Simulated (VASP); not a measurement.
# InP (F-43m) in VASP: single point with PBE

Aim: the single point of InP with PBE.

All numbers are computed with VASP 6.6.1; they aren't measurements. Logs are shortened: lines on timing, memory, paths and dates and some standing lists are left out, and cuts for length are marked.

## (1) The cell of the first run

The structure is cubic, space group F-43m (No. 216). Conventional cell: a = 5.960 Å, b = 5.960 Å, c = 5.960 Å, α = 90.00°, β = 90.00°, γ = 90.00°. In (site symmetry -43m) has 4 P at 2.58 Å within 3.4 Å. P (site symmetry -43m) has 4 In at 2.58 Å within 3.4 Å.

## (2) Single point, PBE

Input file INCAR:

```
SYSTEM = InP
ALGO = Normal ; EDIFF = 1E-6
ENCUT = 500 ; GGA = PE
GGA_COMPAT = .False. ; ISIF = 2
ISMEAR = 0 ; LASPH = .True.
LCHARG = .False. ; LREAL = .False.
LWAVE = .False. ; NBANDS = 16
NELM = 120 ; PREC = Accurate
SIGMA = 0.02
```

Input file KPOINTS:

```
k-points
0
Gamma
  10 10 10
  0 0 0
```

Input file POSCAR:

```
InP
1.0
    0.0000000000      2.9798940186      2.9798940186
    2.9798940186      0.0000000000      2.9798940186
    2.9798940186      2.9798940186      0.0000000000
In P
1 1
Direct
    0.0000000000      0.0000000000      0.0000000000
    0.7500000000      0.7500000000      0.7500000000
```

Potentials or basis: VASP PAW PBE potentials, release 64 (In_d, P).

Command:

```bash
$ cat potpaw_PBE.64/In_d/POTCAR potpaw_PBE.64/P/POTCAR > POTCAR
$ mpirun -np 1 vasp_std > vasp.out
```

OUTCAR:

```text
SYSTEM = InP
   EDIFF = 1E-6
   ENCUT = 500
   GGA = PE
   ISIF = 2
   ISMEAR = 0
   LASPH = .True.
   LREAL = .False.
   NELM = 120
   PREC = Accurate

 ion  position               nearest neighbor table
   1  0.000  0.000  0.000-   2 2.58   2 2.58   2 2.58   2 2.58
   2  0.750  0.750  0.750-   1 2.58   1 2.58   1 2.58   1 2.58

  LATTYP: Found a face centered cubic cell.
 ALAT       =     5.9597880372

  Lattice vectors:

 A1 = (   0.0000000000,   2.9798940186,   2.9798940186)
 A2 = (   2.9798940186,   0.0000000000,   2.9798940186)
 A3 = (   2.9798940186,   2.9798940186,   0.0000000000)

Analysis of symmetry for initial positions (statically):
=====================================================================
 Subroutine PRICEL returns:
 Original cell was already a primitive cell.

 Routine SETGRP: Setting up the symmetry group for a
 face centered cubic supercell.

 Subroutine GETGRP returns: Found 24 space group operations
 (whereof 24 operations were pure point group operations)
 out of a pool of 48 trial point group operations.

The static configuration has the point symmetry T_d .

Analysis of symmetry for dynamics (positions and initial velocities):
=====================================================================
 Subroutine PRICEL returns:
 Original cell was already a primitive cell.

 Routine SETGRP: Setting up the symmetry group for a
 face centered cubic supercell.

 Subroutine GETGRP returns: Found 24 space group operations
 (whereof 24 operations were pure point group operations)
 out of a pool of 48 trial point group operations.

The dynamic configuration has the point symmetry T_d .

 Subroutine INISYM returns: Found 24 space group operations
 (whereof 24 operations are pure point group operations),
 and found     1 'primitive' translations

----------------------------------------------------------------------------------------

                                     Primitive cell

  volume of cell :      52.9215

  direct lattice vectors                    reciprocal lattice vectors
     0.000000000  2.979894019  2.979894019    -0.167791202  0.167791202  0.167791202
     2.979894019  0.000000000  2.979894019     0.167791202 -0.167791202  0.167791202
     2.979894019  2.979894019  0.000000000     0.167791202  0.167791202 -0.167791202

  length of vectors
     4.214206536  4.214206536  4.214206536     0.290622887  0.290622887  0.290622887

  position of ions in fractional coordinates (direct lattice)
     0.000000000  0.000000000  0.000000000
     0.750000000  0.750000000  0.750000000

  ion indices of the primitive-cell ions
   primitive index   ion index
                 1           1
                 2           2

----------------------------------------------------------------------------------------

 KPOINTS: k-points

Automatic generation of k-mesh.
 Grid dimensions read from file:
 generate k-points for:   10   10   10

 Generating k-lattice:

  Cartesian coordinates                     Fractional coordinates (reciprocal lattice)
    -0.016779120  0.016779120  0.016779120     0.100000000  0.000000000  0.000000000
     0.016779120 -0.016779120  0.016779120     0.000000000  0.100000000  0.000000000
     0.016779120  0.016779120 -0.016779120     0.000000000  0.000000000  0.100000000

  Length of vectors
     0.029062289  0.029062289  0.029062289

  Shift w.r.t. Gamma in fractional coordinates (k-lattice)
     0.000000000  0.000000000  0.000000000

 Subroutine IBZKPT returns following result:
 ===========================================

 Found     47 irreducible k-points:

 Following reciprocal coordinates:
            Coordinates               Weight
  0.000000  0.000000  0.000000      1.000000
  0.100000  0.000000  0.000000      8.000000
  0.200000  0.000000  0.000000      8.000000
  0.300000  0.000000  0.000000      8.000000
  0.400000  0.000000  0.000000      8.000000
  0.500000  0.000000  0.000000      4.000000
[... 16 lines left out ...]
  0.300000  0.300000  0.000000      6.000000
  0.400000  0.300000  0.000000     24.000000
 [... further k-points ...]
   k-points           NKPTS =     47   k-points in BZ     NKDIM =     47   number of bands    NBANDS=     16
   number of dos      NEDOS =    301   number of ions     NIONS =      2
   total plane-waves  NPLWV =  32768
   dimension x,y,z NGX =    32 NGY =   32 NGZ =   32
   dimension x,y,z NGXF=    64 NGYF=   64 NGZF=   64
   ions per type =               1   1
   NGX,Y,Z   is equivalent  to a cutoff of  12.62, 12.62, 12.62 a.u.
   NGXF,Y,Z  is equivalent  to a cutoff of  25.25, 25.25, 25.25 a.u.
 SYSTEM =  InP
   PREC   = accura    normal or accurate (medium, high low for compatibility)
   ISTART =      0    job   : 0-new  1-cont  2-samecut
   ICHARG =      2    charge: 1-file 2-atom 10-const
   ISPIN  =      1    spin polarized calculation?
   LNONCOLLINEAR =      F non collinear calculations
   LSORBIT =      F    spin-orbit coupling
   LASPH  =      T    aspherical Exc in radial PAW
   ENCUT  =  500.0 eV  36.75 Ry    6.06 a.u.   7.68  7.68  7.68*2*pi/ulx,y,z
   NELM   =    120;   NELMIN=  2; NELMDL= -5     # of ELM steps
   EDIFF  = 0.1E-05   stopping-criterion for ELM
   LREAL  =      F    real-space projection
   EDIFFG = 0.1E-04   stopping-criterion for IOM
   NSW    =      0    number of steps for IOM
   IBRION =     -1    ionic relax: 0-MD 1-quasi-New 2-CG
   NFREE  =      0    steps in history (QN), initial steepest desc. (CG)
   ISIF   =      2    stress and relaxation
   ISYM   =      2    0-nonsym 1-usesym 2-fastsym
   POTIM  = 0.5000    time-step for ionic-motion
   TEBEG  =    0.0;   TEEND  =   0.0 temperature during run
   PSTRESS=    0.0 pullay stress
   NELECT =      18.0000    total number of electrons
   NUPDOWN=      -1.0000    fix difference up-down
   EMIN   =  10.00;   EMAX   =-10.00  energy-range for DOS
   EFERMI =   0.00;   METHOD = LEGACY
   ISMEAR =     0;   SIGMA  =   0.02  broadening in eV -4-tet -1-fermi 0-gaus
   EFERMI_NEDOS =   21; number of points for ismear=-14 and -15
   IALGO  =     38    algorithm
   IMIX   =      4    mixing-type and parameters
     AMIX     =   0.40;   BMIX     =  1.00
     AMIX_MAG =   1.60;   BMIX_MAG =  1.00
  volume/ion in A,a.u.               =      26.46       178.57
  Fermi-wavevector in a.u.,A,eV,Ry     =   1.142760  2.159502 17.767839  1.305899
  Thomas-Fermi vector in A             =   2.279457
   LORBIT       =      0    0 simple, 1 ext, 2 COOP (PROOUT), +10 PAW based schemes
   GGA     = PE    functional components
   LHFCALC =     F    Hartree Fock is set to
   AEXX    =    0.0000 exact exchange contribution
   IVDW    =     0    specifies the selected vdW correction
   LEPSILON=     F    determine dielectric tensor
   LRPA    =     F    only Hartree local field effects (RPA)
 non-spin polarized calculation
 Gauss-broadening in eV      SIGMA  =   0.02
  energy-cutoff  :      500.00
  volume of cell :       52.92
 maximum number of plane-waves:      1363
   NGX = 15   NGY = 15   NGZ = 15

 number of electron      18.0000005 magnetization

 Free energy of the ion-electron system (eV)
  ---------------------------------------------------
  ext. energy  EPLUGINS =         0.00000000
  ---------------------------------------------------
  free energy    TOTEN  =        -8.40804628 eV

  energy without entropy =       -8.40804628  energy(sigma->0) =       -8.40804628

 E-fermi :   4.8029     XC(G=0):  -9.0630

 val. band max:        4.6544122226   @ k =   0.0000   0.0000   0.0000
 cond. band min:       5.0929254524   @ k =   0.0000   0.0000   0.0000
 fundamental gap:      0.4385132298
 Fermi energy:         4.8029082103

 k-point     1 :       0.0000    0.0000    0.0000
  band No.  band energies     occupation
      1      -9.4397      2.00000
      2      -9.4397      2.00000
      3      -9.4397      2.00000
      4      -9.3112      2.00000
      5      -9.3112      2.00000
      6      -6.5312      2.00000
[... 8 lines left out ...]
     15      14.0234      0.00000
     16      14.0235      0.00000

 k-point     2 :       0.1000    0.0000    0.0000
  band No.  band energies     occupation
      1      -9.4496      2.00000
      2      -9.4356      2.00000
      3      -9.4356      2.00000
      4      -9.3112      2.00000
      5      -9.3112      2.00000
      6      -6.4254      2.00000
[... 8 lines left out ...]
     15      13.5603      0.00000
     16      13.5603      0.00000

 k-point     3 :       0.2000    0.0000    0.0000
  band No.  band energies     occupation
      1      -9.4748      2.00000
      2      -9.4256      2.00000
      3      -9.4256      2.00000
      4      -9.3102      2.00000
      5      -9.3102      2.00000
      6      -6.1215      2.00000
[... 8 lines left out ...]
     15      13.1581      0.00000
     16      13.9034      0.00000

 k-point     4 :       0.3000    0.0000    0.0000
  band No.  band energies     occupation
      1      -9.5047      2.00000
      2      -9.4152      2.00000
      3      -9.4152      2.00000
      4      -9.3069      2.00000
      5      -9.3069      2.00000
      6      -5.6694      2.00000
[... 8 lines left out ...]
     15      13.4271      0.00000
     16      13.5025      0.00000

 k-point     5 :       0.4000    0.0000    0.0000
  band No.  band energies     occupation
      1      -9.5281      2.00000
      2      -9.4088      2.00000
      3      -9.4088      2.00000
      4      -9.3021      2.00000
      5      -9.3021      2.00000
      6      -5.1951      2.00000
[... 8 lines left out ...]
     15      14.3490      0.00000
     16      14.3490      0.00000

 k-point     6 :       0.5000    0.0000    0.0000
  band No.  band energies     occupation
      1      -9.5368      2.00000
      2      -9.4069      2.00000
      3      -9.4069      2.00000
      4      -9.2998      2.00000
      5      -9.2998      2.00000
      6      -4.9673      2.00000
[... 8 lines left out ...]
     15      15.1747      0.00000
     16      15.1747      0.00000

 k-point     7 :       0.1000    0.1000    0.0000
  band No.  band energies     occupation
      1      -9.4574      2.00000
      2      -9.4316      2.00000
      3      -9.4316      2.00000
      4      -9.3143      2.00000
      5      -9.3084      2.00000
      6      -6.3902      2.00000
[... 8 lines left out ...]
     15      13.7849      0.00000
     16      14.1161      0.00000

 k-point     8 :       0.2000    0.1000    0.0000
  band No.  band energies     occupation
      1      -9.4784      2.00000
      2      -9.4233      2.00000
      3      -9.4214      2.00000
      4      -9.3169      2.00000
      5      -9.3056      2.00000
      6      -6.1524      2.00000
[... 8 lines left out ...]
     15      13.9242      0.00000
     16      14.5655      0.00000

 k-point     9 :       0.3000    0.1000    0.0000
  band No.  band energies     occupation
      1      -9.5043      2.00000
      2      -9.4145      2.00000
      3      -9.4104      2.00000
      4      -9.3164      2.00000
      5      -9.3021      2.00000
      6      -5.7468      2.00000
[... 8 lines left out ...]
     15      14.0152      0.00000
     16      14.3578      0.00000
[... 172 lines left out ...]
 k-point    19 :       0.5000    0.2000    0.0000
  band No.  band energies     occupation
      1      -9.5489      2.00000
      2      -9.3956      2.00000
      3      -9.3861      2.00000
      4      -9.3193      2.00000
      5      -9.2957      2.00000
      6      -4.8083      2.00000
[... 8 lines left out ...]
     15      15.2531      0.00000
     16      15.8771      0.00000

 k-point    20 :      -0.4000    0.2000    0.0000
  band No.  band energies     occupation
      1      -9.5461      2.00000
      2      -9.3981      2.00000
      3      -9.3884      2.00000
      4      -9.3114      2.00000
      5      -9.3024      2.00000
      6      -4.7441      2.00000
[... 8 lines left out ...]
     15      14.0376      0.00000
     16      15.6770      0.00000

 k-point    21 :      -0.3000    0.2000    0.0000
  band No.  band energies     occupation
      1      -9.5333      2.00000
      2      -9.4016      2.00000
      3      -9.3961      2.00000
      4      -9.3106      2.00000
      5      -9.3059      2.00000
      6      -5.0638      2.00000
[... 8 lines left out ...]
     15      14.7193      0.00000
     16      15.9530      0.00000

 k-point    22 :      -0.2000    0.2000    0.0000
  band No.  band energies     occupation
      1      -9.5138      2.00000
      2      -9.4085      2.00000
      3      -9.4069      2.00000
      4      -9.3149      2.00000
      5      -9.3040      2.00000
      6      -5.5153      2.00000
[... 8 lines left out ...]
     15      14.7260      0.00000
     16      15.7341      0.00000

 k-point    23 :       0.3000    0.3000    0.0000
  band No.  band energies     occupation
      1      -9.5474      2.00000
      2      -9.3832      2.00000
      3      -9.3832      2.00000
      4      -9.3366      2.00000
      5      -9.2919      2.00000
      6      -5.3783      2.00000
[... 8 lines left out ...]
     15      14.7813      0.00000
     16      17.2403      0.00000

 k-point    24 :       0.4000    0.3000    0.0000
  band No.  band energies     occupation
      1      -9.5640      2.00000
      2      -9.3754      2.00000
      3      -9.3727      2.00000
      4      -9.3395      2.00000
      5      -9.2889      2.00000
      6      -4.9983      2.00000
[... 8 lines left out ...]
     15      15.1843      0.00000
     16      17.0900      0.00000

 [... further k-points ...]
[... 5 lines left out ...]
  --------------------------------------------------------------------------------------
  -------------------------------------------------------------------------------------
  Total       -0.0188861     -0.0188861     -0.0188861      0.0000000     -0.0000000      0.0000000
  in kB       -0.5717692     -0.5717692     -0.5717692      0.0000000     -0.0000000      0.0000000
  external PRESSURE =      -0.5717692 kB  Pullay stress =       0.0000000 kB

 VOLUME and BASIS-vectors are now :
 -----------------------------------------------------------------------------
  energy-cutoff  :      500.00
  volume of cell :       52.92
      direct lattice vectors                 reciprocal lattice vectors
     0.000000000  2.979894019  2.979894019    -0.167791202  0.167791202  0.167791202
     2.979894019  0.000000000  2.979894019     0.167791202 -0.167791202  0.167791202
     2.979894019  2.979894019  0.000000000     0.167791202  0.167791202 -0.167791202

 POSITION                                       TOTAL-FORCE (eV/Angst)
 -----------------------------------------------------------------------------------
      0.00000      0.00000      0.00000         0.000000      0.000000      0.000000
      4.46984      4.46984      4.46984        -0.000000     -0.000000      0.000000
 -----------------------------------------------------------------------------------
    total drift:                                0.000000      0.000000      0.000000

  FREE ENERGIE OF THE ION-ELECTRON SYSTEM (eV)
  ---------------------------------------------------
  free  energy   TOTEN  =        -8.4080462782 eV

  energy  without entropy=       -8.4080462782  energy(sigma->0) =       -8.40804628
```

Run time: 13 s. Hardware: 1 thread of Intel Xeon 6975P-C (Granite Rapids), shared host; peak memory 0.18 GiB.

Results:

* Free energy: -8.4080 eV
* Pressure: -0.1 GPa
* Band gap on the k mesh: 0.44 eV, direct

Levels at points of the mesh, in eV from the valence-band top:
```
           k point  band 5  band 6  band 7  band 8  band 9  band 10  band 11  band 12  band 13  band 14
(0.00, 0.00, 0.00)  -13.97  -11.19    0.00    0.00    0.00     0.44     4.09     4.09     4.09     8.35
(0.50, 0.00, 0.00)  -13.95   -9.62   -5.47   -0.90   -0.90     1.38     4.80     4.80     6.99     9.26
(0.50, 0.50, 0.00)  -13.94   -9.02   -5.54   -2.16   -2.16     1.85     2.26     8.91     9.26     9.26
```

Caveat: spin-orbit coupling is left out, which moves the levels of the heavy elements.
